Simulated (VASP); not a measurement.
# NaAl8 in VASP: single point with LDA

Aim: the single point of NaAl8 with LDA.

All numbers are computed with VASP 6.6.1; they aren't measurements. Logs are shortened: lines on timing, memory, paths and dates and some standing lists are left out, and cuts for length are marked.

## Step 1: The cell of the first run

The cell holds a slab with vacuum, 9 atoms: a = 3.984 Å, b = 3.984 Å, c = 24.975 Å, α = 90.00°, β = 90.00°, γ = 90.00°.

## Step 2: Single point, LDA

Input file INCAR:

```
PREC = Accurate
ENCUT = 400
EDIFF = 1E-6
ISMEAR = 0
SIGMA = 0.1
LREAL = F
LASPH = T
NELM = 120
ALGO = Normal
ISIF = 2
LWAVE = F
LCHARG = T
LDIPOL = T
IDIPOL = 3
DIPOL = 0.5 0.5 0.487
LELF = T
LVHAR = T
LVACPOTAV = T
NBANDS = 26
GGA_COMPAT = F
NELMDL = -8
```

Input file KPOINTS:

```
Automatic mesh
0
Gamma
  7 7 1
```

Input file POSCAR:

```
NaAl8
1.0
    3.9836191392      0.0000000000      0.0000000000
    0.0000000000      3.9836191392      0.0000000000
    0.0000000000      0.0000000000     24.9754287088
Al Na
8 1
Direct
    0.0000000000      0.5000000000      0.3403344983
    0.5000000000      0.0000000000      0.3403344983
    0.5000000000      0.5000000000      0.4200852642
    0.0000000000      0.0000000000      0.4200852642
    0.0011325987      0.5011325987      0.5030720921
    0.4988674013     -0.0011325987      0.5030720921
    0.5036326168      0.4963673832      0.5835169671
   -0.0036326168      0.0036326168      0.5835169671
    0.2500000000      0.7500000000      0.6890350152
```

Potentials or basis: VASP PAW LDA potentials, release 64 (Al, Na_pv).

On the command line:

```console
> cat potpaw_LDA.64/Al/POTCAR potpaw_LDA.64/Na_pv/POTCAR > POTCAR
> mpirun -np 1 vasp_std > vasp.out
```

OUTCAR:

```text
PREC = Accurate
   ENCUT = 400
   EDIFF = 1E-6
   ISMEAR = 0
   LREAL = F
   LASPH = T
   NELM = 120
   ISIF = 2
   NELMDL = -8

 ion  position               nearest neighbor table
   1  0.000  0.500  0.340-   3 2.82   4 2.82   4 2.82   3 2.82   2 2.82   2 2.82   2 2.82   2 2.82

   2  0.500  0.000  0.340-   3 2.82   4 2.82   3 2.82   4 2.82   1 2.82   1 2.82   1 2.82   1 2.82

   3  0.500  0.500  0.420-   1 2.82   2 2.82   2 2.82   1 2.82   4 2.82   4 2.82   4 2.82   4 2.82
                             6 2.87   5 2.87   6 2.88   5 2.88
   4  0.000  0.000  0.420-   1 2.82   2 2.82   1 2.82   2 2.82   3 2.82   3 2.82   3 2.82   3 2.82
                             6 2.87   5 2.87   6 2.88   5 2.88
   5  0.001  0.501  0.503-   6 2.80   6 2.82   6 2.82   7 2.82   8 2.82   6 2.83   7 2.84   8 2.84
                             3 2.87   4 2.87   4 2.88   3 2.88
   6  0.499  0.999  0.503-   5 2.80   5 2.82   5 2.82   7 2.82   8 2.82   5 2.83   7 2.84   8 2.84
                             4 2.87   3 2.87   4 2.88   3 2.88
   7  0.504  0.496  0.584-   8 2.78   8 2.82   8 2.82   5 2.82   6 2.82   5 2.84   6 2.84   8 2.86
                             9 3.00
   8  0.996  0.004  0.584-   7 2.78   7 2.82   7 2.82   5 2.82   6 2.82   5 2.84   6 2.84   7 2.86
                             9 3.00
   9  0.250  0.750  0.689-   7 3.00   8 3.00

  LATTYP: Found a simple tetragonal cell.
 ALAT       =     3.9836191392
 C/A-ratio  =     6.2695322610

  Lattice vectors:

 A1 = (   3.9836191392,   0.0000000000,   0.0000000000)
 A2 = (   0.0000000000,   3.9836191392,   0.0000000000)
 A3 = (   0.0000000000,   0.0000000000,  24.9754287088)

Analysis of symmetry for initial positions (statically):
=====================================================================
 Subroutine PRICEL returns:
 Original cell was already a primitive cell.

 Routine SETGRP: Setting up the symmetry group for a
 simple tetragonal supercell.

 Subroutine GETGRP returns: Found  4 space group operations
 (whereof  2 operations were pure point group operations)
 out of a pool of 16 trial point group operations.

The static configuration has the point symmetry C_1h.
 The point group associated with its full space group is C_2v.

Analysis of symmetry for dynamics (positions and initial velocities):
=====================================================================
 Subroutine PRICEL returns:
 Original cell was already a primitive cell.

 Routine SETGRP: Setting up the symmetry group for a
 simple tetragonal supercell.

 Subroutine GETGRP returns: Found  4 space group operations
 (whereof  2 operations were pure point group operations)
 out of a pool of 16 trial point group operations.

The dynamic configuration has the point symmetry C_1h.
 The point group associated with its full space group is C_2v.

 Subroutine INISYM returns: Found  4 space group operations
 (whereof  2 operations are pure point group operations),
 and found     1 'primitive' translations

----------------------------------------------------------------------------------------

                                     Primitive cell

  volume of cell :     396.3406

  direct lattice vectors                    reciprocal lattice vectors
     3.983619139  0.000000000  0.000000000     0.251028014  0.000000000  0.000000000
     0.000000000  3.983619139  0.000000000     0.000000000  0.251028014  0.000000000
     0.000000000  0.000000000 24.975428709     0.000000000  0.000000000  0.040039353

  length of vectors
     3.983619139  3.983619139 24.975428709     0.251028014  0.251028014  0.040039353

  position of ions in fractional coordinates (direct lattice)
     0.000000000  0.500000000  0.340334498
     0.500000000  0.000000000  0.340334498
     0.500000000  0.500000000  0.420085264
     0.000000000  0.000000000  0.420085264
     0.001132599  0.501132599  0.503072092
     0.498867401  0.998867401  0.503072092
     0.503632617  0.496367383  0.583516967
     0.996367383  0.003632617  0.583516967
     0.250000000  0.750000000  0.689035015

  ion indices of the primitive-cell ions
   primitive index   ion index
                 1           1
                 2           2
                 3           3
                 4           4
                 5           5
                 6           6
                 7           7
                 8           8
                 9           9

----------------------------------------------------------------------------------------

 KPOINTS: Automatic mesh

Automatic generation of k-mesh.
 Grid dimensions read from file:
 generate k-points for:    7    7    1

 Generating k-lattice:

  Cartesian coordinates                     Fractional coordinates (reciprocal lattice)
     0.035861145  0.000000000  0.000000000     0.142857143  0.000000000  0.000000000
     0.000000000  0.035861145  0.000000000     0.000000000  0.142857143  0.000000000
     0.000000000  0.000000000  0.040039353     0.000000000  0.000000000  1.000000000

  Length of vectors
     0.035861145  0.035861145  0.040039353

  Shift w.r.t. Gamma in fractional coordinates (k-lattice)
     0.000000000  0.000000000  0.000000000

 Subroutine IBZKPT returns following result:
 ===========================================

 Found     16 irreducible k-points:

 Following reciprocal coordinates:
            Coordinates               Weight
  0.000000  0.000000  0.000000      1.000000
  0.142857  0.000000  0.000000      4.000000
  0.285714  0.000000  0.000000      4.000000
  0.428571  0.000000  0.000000      4.000000
  0.142857  0.142857  0.000000      2.000000
 -0.142857  0.142857  0.000000      2.000000
[... 8 lines left out ...]
  0.428571  0.428571  0.000000      2.000000
 -0.428571  0.428571  0.000000      2.000000
   k-points           NKPTS =     16   k-points in BZ     NKDIM =     16   number of bands    NBANDS=     26
   number of dos      NEDOS =    301   number of ions     NIONS =      9
   total plane-waves  NPLWV = 131712
   dimension x,y,z NGX =    28 NGY =   28 NGZ =  168
   dimension x,y,z NGXF=    56 NGYF=   56 NGZF=  336
   ions per type =               8   1
   NGX,Y,Z   is equivalent  to a cutoff of  11.69, 11.69, 11.18 a.u.
   NGXF,Y,Z  is equivalent  to a cutoff of  23.37, 23.37, 22.37 a.u.
 SYSTEM =  unknown system
   PREC   = accura    normal or accurate (medium, high low for compatibility)
   ISTART =      0    job   : 0-new  1-cont  2-samecut
   ICHARG =      2    charge: 1-file 2-atom 10-const
   ISPIN  =      1    spin polarized calculation?
   LNONCOLLINEAR =      F non collinear calculations
   LSORBIT =      F    spin-orbit coupling
   LASPH  =      T    aspherical Exc in radial PAW
   ENCUT  =  400.0 eV  29.40 Ry    5.42 a.u.   6.50  6.50 40.73*2*pi/ulx,y,z
   NELM   =    120;   NELMIN=  2; NELMDL= -8     # of ELM steps
   EDIFF  = 0.1E-05   stopping-criterion for ELM
   LREAL  =      F    real-space projection
   EDIFFG = 0.1E-04   stopping-criterion for IOM
   NSW    =      0    number of steps for IOM
   IBRION =     -1    ionic relax: 0-MD 1-quasi-New 2-CG
   NFREE  =      0    steps in history (QN), initial steepest desc. (CG)
   ISIF   =      2    stress and relaxation
   ISYM   =      2    0-nonsym 1-usesym 2-fastsym
   POTIM  = 0.5000    time-step for ionic-motion
   TEBEG  =    0.0;   TEEND  =   0.0 temperature during run
   PSTRESS=    0.0 pullay stress
   NELECT =      31.0000    total number of electrons
   NUPDOWN=      -1.0000    fix difference up-down
   EMIN   =  10.00;   EMAX   =-10.00  energy-range for DOS
   EFERMI =   0.00;   METHOD = LEGACY
   ISMEAR =     0;   SIGMA  =   0.10  broadening in eV -4-tet -1-fermi 0-gaus
   EFERMI_NEDOS =   21; number of points for ismear=-14 and -15
   IALGO  =     38    algorithm
   IMIX   =      4    mixing-type and parameters
     AMIX     =   0.40;   BMIX     =  1.00
     AMIX_MAG =   1.60;   BMIX_MAG =  1.00
  volume/ion in A,a.u.               =      44.04       297.18
  Fermi-wavevector in a.u.,A,eV,Ry     =   0.700120  1.323035  6.669142  0.490168
  Thomas-Fermi vector in A             =   1.784186
   LORBIT       =      0    0 simple, 1 ext, 2 COOP (PROOUT), +10 PAW based schemes
   GGA     = CA    functional components
   LHFCALC =     F    Hartree Fock is set to
   AEXX    =    0.0000 exact exchange contribution
   IVDW    =     0    specifies the selected vdW correction
   LEPSILON=     F    determine dielectric tensor
   LRPA    =     F    only Hartree local field effects (RPA)
 non-spin polarized calculation
 Gauss-broadening in eV      SIGMA  =   0.10
  energy-cutoff  :      400.00
  volume of cell :      396.34
 maximum number of plane-waves:      7273
 NGX is ok and might be reduce to    28

 dipolmoment           0.000000      0.000000      0.130290 electrons x Angstroem

 number of electron      30.9999978 magnetization

 dipolmoment           0.000000      0.000000     -0.141249 electrons x Angstroem

 Free energy of the ion-electron system (eV)
  ---------------------------------------------------
  ext. energy  EPLUGINS =         0.00000000
  ---------------------------------------------------
  free energy    TOTEN  =       -32.98182292 eV

  energy without entropy =      -32.96546224  energy(sigma->0) =      -32.97364258

 E-fermi :   0.5285     XC(G=0):  -4.8797

 val. band max:        0.4487504847   @ k =   0.2857   0.0000   0.0000
 cond. band min:       0.5888619911   @ k =   0.2857   0.0000   0.0000
 fundamental gap:      0.1401115064
 Fermi energy:         0.5284756637

 k-point     1 :       0.0000    0.0000    0.0000
  band No.  band energies     occupation
      1     -24.7300      2.00000
      2     -24.7209      2.00000
      3     -24.7185      2.00000
      4     -10.2979      2.00000
      5      -9.0018      2.00000
      6      -6.8183      2.00000
[... 18 lines left out ...]
     25       3.8735      0.00000
     26       3.9805      0.00000
[... 412 lines left out ...]
      4      -6.9315      2.00000
      5      -5.6679      2.00000
      6      -5.6466      2.00000
[... 18 lines left out ...]
     25       4.3054      0.00000
     26       4.6965      0.00000

------------------------ aborting loop because EDIFF is reached ----------------------------------------

  FORCE on cell =-STRESS in cart. coord.  units (eV):
  Direction    XX          YY          ZZ          XY          YZ          ZX
  --------------------------------------------------------------------------------------
  -------------------------------------------------------------------------------------
  Total       -3.7750257     -3.7750257      0.4543832     -0.2490500     -0.0000000     -0.0000000
  in kB      -15.2602598    -15.2602598      1.8368104     -1.0067661     -0.0000000     -0.0000000
  external PRESSURE =      -9.5612364 kB  Pullay stress =       0.0000000 kB

 VOLUME and BASIS-vectors are now :
 -----------------------------------------------------------------------------
  energy-cutoff  :      400.00
  volume of cell :      396.34
      direct lattice vectors                 reciprocal lattice vectors
     3.983619139  0.000000000  0.000000000     0.251028014  0.000000000  0.000000000
     0.000000000  3.983619139  0.000000000     0.000000000  0.251028014  0.000000000
     0.000000000  0.000000000 24.975428709     0.000000000  0.000000000  0.040039353

 POSITION                                       TOTAL-FORCE (eV/Angst)
 -----------------------------------------------------------------------------------
      0.00000      1.99181      8.50000         0.001086      0.001086     -0.121654
      1.99181      0.00000      8.50000        -0.001086     -0.001086     -0.121654
      1.99181      1.99181     10.49181        -0.004852      0.004852      0.117513
      0.00000      0.00000     10.49181         0.004852     -0.004852      0.117513
      0.00451      1.99632     12.56444        -0.000235     -0.000235      0.003352
      1.98730      3.97911     12.56444         0.000235      0.000235      0.003352
      2.00628      1.97734     14.57359         0.000282     -0.000282      0.000206
      3.96915      0.01447     14.57359        -0.000282      0.000282      0.000206
      0.99590      2.98771     17.20894         0.000000     -0.000000      0.001164
 -----------------------------------------------------------------------------------
    total drift:                                0.000000      0.000000      0.000352

  FREE ENERGIE OF THE ION-ELECTRON SYSTEM (eV)
  ---------------------------------------------------
  free  energy   TOTEN  =       -32.9818229176 eV

  energy  without entropy=      -32.9654622409  energy(sigma->0) =      -32.97364258

 vacuum level on the upper side and lower side of the slab         3.368         4.981
```

Run time: 5.1 min. Hardware: 1 thread of Intel Xeon 8481C, shared host; peak memory 0.32 GiB.

What came out:

```
Free energy            : -32.9818 eV
Largest force          : 0.122 eV/Å
Band gap on the k mesh : zero (an odd number of electrons rules out a gap without spin polarisation)
```

Forces on the atoms (eV/Å):
```
Al   0.001  0.001 -0.122
Al  -0.001 -0.001 -0.122
Al  -0.005  0.005  0.118
Al   0.005 -0.005  0.118
Al   0.000  0.000  0.003
Al   0.000  0.000  0.003
Al   0.000  0.000  0.000
Al   0.000  0.000  0.000
Na   0.000  0.000  0.001
```

The gap in the log of VASP goes by the Fermi energy; the results here count the filled bands.